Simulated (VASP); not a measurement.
# As2Se (P4/mmm) in VASP: relaxation of cell and atoms with PBE

Aim: the relaxation of cell and atoms of As2Se with PBE.

Everything below comes from runs of VASP 6.6.1. Logs are shortened: lines on timing, memory, paths and dates and some standing lists are left out, and cuts for length are marked.

### 1 The cell of the first run

The structure is tetragonal, space group P4/mmm (No. 123). The conventional cell has a = 4.688 Å, b = 4.688 Å, c = 4.096 Å, α = 90.00°, β = 90.00°, γ = 90.00°. Within 3.1 Å of As (site symmetry mmm) lie 2 Se at 2.34 Å. Within 3.1 Å of Se (site symmetry 4/mmm) lie 4 As at 2.34 Å.

The cell was generated, and may not be a known phase.

### 2 Relaxation of cell and atoms, PBE

Input file INCAR:

```
  PREC = Accurate
  ENCUT = 500
  EDIFF = 1E-7
  ISMEAR = 0
  SIGMA = 0.2
  LREAL = F
  LASPH = T
  NELM = 120
  ALGO = Normal
  ISIF = 3
  LWAVE = F
  LCHARG = F
  GGA = PE
  IBRION = 2
  NSW = 36
  EDIFFG = -0.08
  GGA_COMPAT = F
  NELMIN = 4
```

Input file KPOINTS:

```
regular mesh
0
Gamma
  4 4 5
```

Input file POSCAR:

```
As2Se
1.0
    4.6879949400      0.0000000000      0.0000000000
    0.0000000000      4.6879949400      0.0000000000
    0.0000000000      0.0000000000      4.0964369100
As Se
2 1
Direct
    0.0000000000      0.5000000000      0.0000000000
    0.5000000000      0.0000000000      0.0000000000
    0.0000000000      0.0000000000      0.0000000000
```

Potentials or basis: VASP PAW PBE potentials, release 64 (As, Se).

Started as:

```console
cat potpaw_PBE.64/As/POTCAR potpaw_PBE.64/Se/POTCAR > POTCAR
mpirun -np 1 vasp_std > vasp.out
```

OUTCAR:

```text
PREC = Accurate
   ENCUT = 500
   EDIFF = 1E-7
   ISMEAR = 0
   LREAL = F
   LASPH = T
   NELM = 120
   ISIF = 3
   GGA = PE
   IBRION = 2
   NSW = 36
   EDIFFG = -0.08
   NELMIN = 4

 ion  position               nearest neighbor table
   1  0.000  0.500  0.000-   3 2.34   3 2.34
   2  0.500  0.000  0.000-   3 2.34   3 2.34
   3  0.000  0.000  0.000-   1 2.34   2 2.34   1 2.34   2 2.34

  LATTYP: Found a simple tetragonal cell.
 ALAT       =     4.6879949400
 C/A-ratio  =     0.8738142772

  Lattice vectors:

 A1 = (   4.6879949400,   0.0000000000,   0.0000000000)
 A2 = (   0.0000000000,   4.6879949400,   0.0000000000)
 A3 = (   0.0000000000,   0.0000000000,   4.0964369100)

Analysis of symmetry for initial positions (statically):
=====================================================================
 Subroutine PRICEL returns:
 Original cell was already a primitive cell.

 Routine SETGRP: Setting up the symmetry group for a
 simple tetragonal supercell.

 Subroutine GETGRP returns: Found 16 space group operations
 (whereof 16 operations were pure point group operations)
 out of a pool of 16 trial point group operations.

The static configuration has the point symmetry D_4h.

Analysis of symmetry for dynamics (positions and initial velocities):
=====================================================================
 Subroutine PRICEL returns:
 Original cell was already a primitive cell.

 Routine SETGRP: Setting up the symmetry group for a
 simple tetragonal supercell.

 Subroutine GETGRP returns: Found 16 space group operations
 (whereof 16 operations were pure point group operations)
 out of a pool of 16 trial point group operations.

The dynamic configuration has the point symmetry D_4h.

 Subroutine INISYM returns: Found 16 space group operations
 (whereof 16 operations are pure point group operations),
 and found     1 'primitive' translations

----------------------------------------------------------------------------------------

                                     Primitive cell

  volume of cell :      90.0286

  direct lattice vectors                    reciprocal lattice vectors
     4.687994940  0.000000000  0.000000000     0.213310810  0.000000000  0.000000000
     0.000000000  4.687994940  0.000000000     0.000000000  0.213310810  0.000000000
     0.000000000  0.000000000  4.096436910     0.000000000  0.000000000  0.244114586

  length of vectors
     4.687994940  4.687994940  4.096436910     0.213310810  0.213310810  0.244114586

  position of ions in fractional coordinates (direct lattice)
     0.000000000  0.500000000  0.000000000
[... 107 lines left out ...]
  energy-cutoff  :      500.00
  volume of cell :       90.03
 maximum number of plane-waves:      2306
 NGX is ok and might be reduce to    36

--------------------------------------- Ionic step        1  -------------------------------------------

 number of electron      16.0000000 magnetization

 Free energy of the ion-electron system (eV)
  ---------------------------------------------------
  ext. energy  EPLUGINS =         0.00000000
  ---------------------------------------------------
  free energy    TOTEN  =        -8.91334295 eV

  energy without entropy =       -8.82400309  energy(sigma->0) =       -8.86867302

------------------------ aborting loop because EDIFF is reached ----------------------------------------

  FORCE on cell =-STRESS in cart. coord.  units (eV):
  Direction    XX          YY          ZZ          XY          YZ          ZX
  --------------------------------------------------------------------------------------
  -------------------------------------------------------------------------------------
  Total        8.8403090      8.8403090     -2.0243735      0.0000000      0.0000000     -0.0000000
  in kB      157.3249085    157.3249085    -36.0263854      0.0000000      0.0000000     -0.0000000
  external PRESSURE =      92.8744772 kB  Pullay stress =       0.0000000 kB
[... 92 lines left out ...]
  FREE ENERGIE OF THE ION-ELECTRON SYSTEM (eV)
  ---------------------------------------------------
  free  energy   TOTEN  =        -9.7306761128 eV

  energy  without entropy=       -9.6638251295  energy(sigma->0) =       -9.69725062

 E-fermi :   5.6424     XC(G=0):  -9.8910

 val. band max:        5.6306771301   @ k =   0.5000   0.2500   0.4000
 cond. band min:       5.6657885293   @ k =   0.2500   0.2500   0.4000
 fundamental gap:      0.0351113992
 Fermi energy:         5.6423570352

 k-point     1 :       0.0000    0.0000    0.0000
  band No.  band energies     occupation
      1     -12.6848      2.00000
      2      -7.7534      2.00000
      3      -7.0185      2.00000
      4      -3.0438      2.00000
      5      -3.0438      2.00000
      6       3.0857      2.00000
      7       3.0857      2.00000
      8       8.2932      0.00000
      9       8.8294      0.00000
     10      12.9810      0.00000
     11      14.4291      0.00000
     12      18.0330      0.00000
[... 241 lines left out ...]
 k-point    18 :       0.5000    0.5000    0.4000
  band No.  band energies     occupation
      1      -7.9180      2.00000
      2      -4.2210      2.00000
      3      -4.2210      2.00000
      4      -1.5695      2.00000
      5       1.4913      2.00000
      6       1.4913      2.00000
      7       4.6825      2.00000
      8       5.5590      1.44419
      9       5.5590      1.44419
     10       6.3289      0.00000
     11       7.3520      0.00000
     12       8.4748      0.00000

[... ionic steps 4 to 14 ...]

--------------------------------------- Ionic step       15  -------------------------------------------

 number of electron      15.9999995 magnetization

------------------------ aborting loop because EDIFF is reached ----------------------------------------
[... 69 lines left out ...]
--------------------------------------- Ionic step       17  -------------------------------------------

 number of electron      15.9999995 magnetization

 Free energy of the ion-electron system (eV)
  ---------------------------------------------------
  ext. energy  EPLUGINS =         0.00000000
  ---------------------------------------------------
  free energy    TOTEN  =       -11.68181243 eV

  energy without entropy =      -11.63743981  energy(sigma->0) =      -11.65962612

 E-fermi :   3.1959     XC(G=0):  -9.0962

 val. band max:        3.1911778044   @ k =   0.5000   0.5000   0.2000
 cond. band min:       3.2305406684   @ k =   0.5000   0.2500   0.4000
 fundamental gap:      0.0393628641
 Fermi energy:         3.1958662217

 k-point     1 :       0.0000    0.0000    0.0000
  band No.  band energies     occupation
      1     -12.1175      2.00000
      2      -8.1877      2.00000
      3      -7.3471      2.00000
      4      -3.1148      2.00000
      5      -3.1148      2.00000
      6       2.0282      2.00000
      7       2.0282      2.00000
      8       6.9615      0.00000
      9       7.2626      0.00000
     10       7.4116      0.00000
     11      10.4073      0.00000
     12      10.7606      0.00000
[... 283 lines left out ...]
  FREE ENERGIE OF THE ION-ELECTRON SYSTEM (eV)
  ---------------------------------------------------
  free  energy   TOTEN  =       -11.6818124315 eV

  energy  without entropy=      -11.6374398082  energy(sigma->0) =      -11.65962612

 reached required accuracy - stopping structural energy minimisation
```

Wall time 6.4 min (1 thread of Intel Xeon 8481C, shared host); peak memory 0.21 GiB.

Results:

```yaml
Free_energy: -11.6818 eV
Relaxed_volume: 25.66 Å³/atom
Relaxed_cell: a = 5.365 Å, b = 5.365 Å, c = 2.674 Å, α = 90.00°, β = 90.00°, γ = 90.00°
Space_group_after_relaxing_to_0.1_Å: P4/mmm (No. 123)
Energy_gained_by_relaxing: 922.8 meV/atom
Ionic_steps: 17
Pressure_after_relaxing: 0.0 GPa
Band_gap_on_the_k_mesh: zero (bands 8 and 9 overlap by 4.19 eV)
```

The path:
```
step  energy change (eV)  largest force (eV/Å)  pressure (GPa)  volume (Å³)
   1              0.0000                0.0000            9.29        90.03
   2             -0.6665                0.0000           -4.82       113.62
   3             -0.8173                0.0000           -2.00       105.78
   4             -0.8181                0.0000           -1.76       105.27
   5             -0.9414                0.0000           -2.00       101.13
   6             -1.4546                0.0000           -2.16        88.51
   7             -1.2049                0.0000           27.05        62.46
   8             -1.7527                0.0000           -1.65        84.27
   9             -2.6683                0.0000            2.17        73.46
  10             -2.6035                0.0000            7.23        69.30
  11             -2.6941                0.0000            3.45        72.09
  12             -2.6795                0.0000            4.72        72.18
  13             -2.7156                0.0000            3.71        72.15
  14             -2.7566                0.0000            1.58        74.65
  15             -2.7673                0.0000           -0.27        77.21
  16             -2.7675                0.0000           -0.06        76.91
  17             -2.7685                0.0000           -0.02        76.97
```

Final structure:
```yaml
crystal:
  lattice:
    - [5.36525, 0.00000, 0.00000]
    - [0.00000, 5.36525, 0.00000]
    - [0.00000, 0.00000, 2.67381]
  atoms:
    - { symbol: As, position: [0.00000, 0.50000, 0.00000] }
    - { symbol: As, position: [0.50000, 0.00000, 0.00000] }
    - { symbol: Se, position: [0.00000, 0.00000, 0.00000] }
```

Levels at points of the mesh, in eV from the Fermi level:
```tsv
k point	band 4	band 5	band 6	band 7	band 8	band 9	band 10	band 11	band 12
(0.00, 0.00, 0.00)	-6.31	-6.31	-1.17	-1.17	3.77	4.07	4.22	7.21	7.56
(0.50, 0.00, 0.00)	-6.15	-2.84	-1.99	-1.21	-1.18	3.96	4.54	6.82	6.85
(0.50, 0.50, 0.00)	-3.58	-2.21	-2.21	-1.39	-0.95	0.09	4.18	6.86	6.86
```

Caveat: a cell axis changed by over 15 % at a fixed basis, so the end point is rough.

The gap in the log of VASP goes by the Fermi energy; the results here count the filled bands.